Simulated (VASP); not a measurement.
Write the native input for VASP 6.6.1 that does the following.

* Task: relaxation of cell and atoms
* Functional: PBE
* Potentials or basis: VASP PAW PBE potentials, release 64 (Ho_3, Au, F), 4f in core
* Cutoff: 600 eV
* k mesh: 2 × 2 × 3
* Occupations: gaussian, width 0.15 eV
* Spin: no spin polarisation
* Dipole correction: no
* Further INCAR settings: ALGO = Normal; EDIFF = 1e-07; IBRION = 2; EDIFFG = -0.08; NSW = 36; ISIF = 3

The structure of HoAuF4 lies in POSCAR:

```
HoAuF4
1.0
    3.6914583600     -3.7278104100      0.0000000000
    3.6914583600      3.7278104100      0.0000000000
    0.0000000000      0.0000000000      3.5042320800
Ho Au F
1 1 4
Direct
    0.0000000000      0.0000000000      0.0000000000
    0.5000000000      0.5000000000      0.5000000000
    0.1939020100      0.8060979900      0.5000000000
    0.8060979900      0.1939020100      0.5000000000
    0.3031710100      0.3031710100      0.0000000000
    0.6968289900      0.6968289900      0.0000000000
```

The cell was generated, and may not be a known phase.

These files were run (other wordings do the same):

INCAR

```
PREC     = Accurate       # precision mode
ENCUT    = 600            # plane-wave cutoff, eV
EDIFF    = 1E-7           # SCF threshold, eV
ISMEAR   = 0              # smearing method
SIGMA    = 0.15           # smearing width, eV
LREAL    = False          # projectors in reciprocal space
LASPH    = True           # aspherical terms in the spheres
NELM     = 200            # most SCF steps
ALGO     = Normal         # electronic algorithm
ISIF     = 3              # what is computed and relaxed
LWAVE    = False          # write WAVECAR
LCHARG   = False          # write CHGCAR
GGA      = PE             # functional
IBRION   = 2              # ionic algorithm
NSW      = 36             # ionic steps
EDIFFG   = -0.08          # ionic threshold
GGA_COMPAT= False        
NELMIN   = 4            
LMAXMIX  = 6              # l up to which the mixer works
```

KPOINTS

```
Automatic mesh
0
Gamma
  2 2 3
```

Potentials or basis: VASP PAW PBE potentials, release 64 (Ho_3, Au, F), 4f in core.

Command:

```console
$ cat potpaw_PBE.64/Ho_3/POTCAR potpaw_PBE.64/Au/POTCAR potpaw_PBE.64/F/POTCAR > POTCAR
$ mpirun -np 1 vasp_std > vasp.out
```

Results of the run:

| Item | Value |
| --- | --- |
| Relaxed volume | 19.03 Å³/atom |
| Relaxed cell | a = 5.700 Å, b = 5.700 Å, c = 3.533 Å, α = 90.00°, β = 90.00°, γ = 95.99° |
| Space group after relaxing (to 0.1 Å) | Cmmm (No. 65) |
| Energy gained by relaxing | 198.8 meV/atom |
| Ionic steps | 11 |
| Pressure after relaxing | 0.3 GPa |
| Largest force after relaxing | 0.051 eV/Å |
| Band gap on the k mesh | 0.65 eV (least direct gap 0.73 eV) |

Caveat: the k points lie up to 0.59 Å⁻¹ apart in the final cell; the volume moved by over 15 % at a fixed basis, so the end points are rough; spin-orbit coupling is left out, which moves the levels of the heavy elements; the 4f electrons are frozen in the core, so they carry no moment and show no levels; the relaxation stopped at a loose force limit of 0.08 eV/Å, so its end isn't a converged minimum.

Wall time 2.7 min on 1 thread of Intel(R) Xeon(R) Platinum 8559C (Emerald Rapids), on a shared host, peak memory 0.23 GiB.
